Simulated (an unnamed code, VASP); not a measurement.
**VN in VASP and in the unnamed code**

File INCAR:

```
SYSTEM = VN
PREC = Accurate
ENCUT = 600
EDIFF = 1E-7
ISMEAR = -1
SIGMA = 0.1
LREAL = .False.
LASPH = .True.
NELM = 200
ALGO = Normal
ISIF = 3
LWAVE = .False.
LCHARG = .False.
ISPIN = 2
MAGMOM = -0.5 -1
LORBIT = 11
LMAXMIX = 4
LDAU = .True.
LDAUTYPE = 2
LDAUL = 2 -1
LDAUU = 1.92 0
LDAUJ = 0 0
LDAUPRINT = 1
GGA = PE
IBRION = 2
NSW = 60
EDIFFG = -0.01
GGA_COMPAT = .False.
NELMIN = 4
```

File KPOINTS:

```
Automatic mesh
0
Gamma
  7 7 7
  0 0 0
```

Contents of POSCAR:

```
VN
1.0
    0.0000000000      2.1716807800      2.1716807800
    2.1716807800      0.0000000000      2.1716807800
    2.1716807800      2.1716807800      0.0000000000
V N
1 1
Direct
    0.0000000000      0.0000000000      0.0000000000
    0.5000000000      0.5000000000      0.5000000000
```

Input for the unnamed code:

```yaml
crystal:
  lattice:
    - [0.0, 2.17168078, 2.17168078]
    - [2.17168078, 0.0, 2.17168078]
    - [2.17168078, 2.17168078, 0.0]
  atoms:
    - { symbol: V, position: [0.0, 0.0, 0.0], spin: -0.5 }
    - { symbol: "N", position: [0.5, 0.5, 0.5], spin: -1.0 }
kpoints:
  mp_grid: { grid: [7, 7, 7], shift: [0, 0, 0] }
magnetization:
  spin_polarized: true
scf:
  occupations: { method: fermi_dirac }
  mixing: { algorithm: msr1, beta: 0.05, ndim: 16 }
hamiltonian:
  pseudopotentials: { kind: paw }
  xc: pbe
  hubbard:
    projectors: all-electron-ortho-atomic
    sites: [{ l: d, u_eff: 1.92, site: 0 }]
basis:
  ecutwfc: "450 eV"
output:
  forces: true
  stress: true
  eigenvalues: true
  write_density: true
  write_potential: true
  elf: true
  volumetric_format: npy
relax:
  max_steps: 40
  cell: {}
```

Alike in both runs: task relaxation of cell and atoms; functional PBE; k mesh 7 × 7 × 7; collinear spin; Hubbard terms V d U = 1.92 eV.

|  | VASP | unnamed code |
| --- | --- | --- |
| version | VASP 6.6.1 | unnamed code |
| potentials or method | VASP PAW PBE potentials, release 64 (V_sv, N), cutoff 600 eV | PAW plane waves |
| occupations | fermi-dirac, width 0.1 eV | fermi-dirac |
| valence electrons in the cell | 18 | 18 |

The unnamed code gave:

| Quantity | Value |
| --- | --- |
| gap on the k mesh at the Fermi level, each at its own relaxed structure (eV) | none |
| net moment per atom (μB) | 0.84 |
| size of the moment on the site where the two differ most (μB) | 1.39 |
| relaxed volume (Å³/atom) | 9.30 |
| relaxed cell length with the largest relative difference (Å) | 2.974 |

Problem. Which values does VASP return?

Solution. gap on the k mesh at the Fermi level, each at its own relaxed structure (eV): none; net moment per atom (μB): 0.00; size of the moment on the site where the two differ most (μB): 0.00; relaxed volume (Å³/atom): 8.88; relaxed cell length with the largest relative difference (Å): 2.929.

The net moments are unlike, so the other rows may belong to different states. Site moments also hang on the region over which each program counts them. The programs project onto different local orbitals, so the same U acts differently, and such runs can settle in different states. A gap of «none» marks a metal or a gap that the smearing closes. The unnamed code's warnings: end state compared, filled band counts differ across k points, seeded moment not kept, spin hold released.

Run times:

- unnamed code: 25 s of wall time on 1 thread of an Intel Xeon Platinum 8559C (Emerald Rapids), started by `dft run input.yaml --threads 1 --pin off --max-ram 2560MiB --backend cpu --events-out ev --progress --plain --runs-dir out`.

Each time is that of a single run on a shared host, so it is rough. The unnamed code's time covers its whole relaxation, of 9 steps. The unnamed code was a development build.
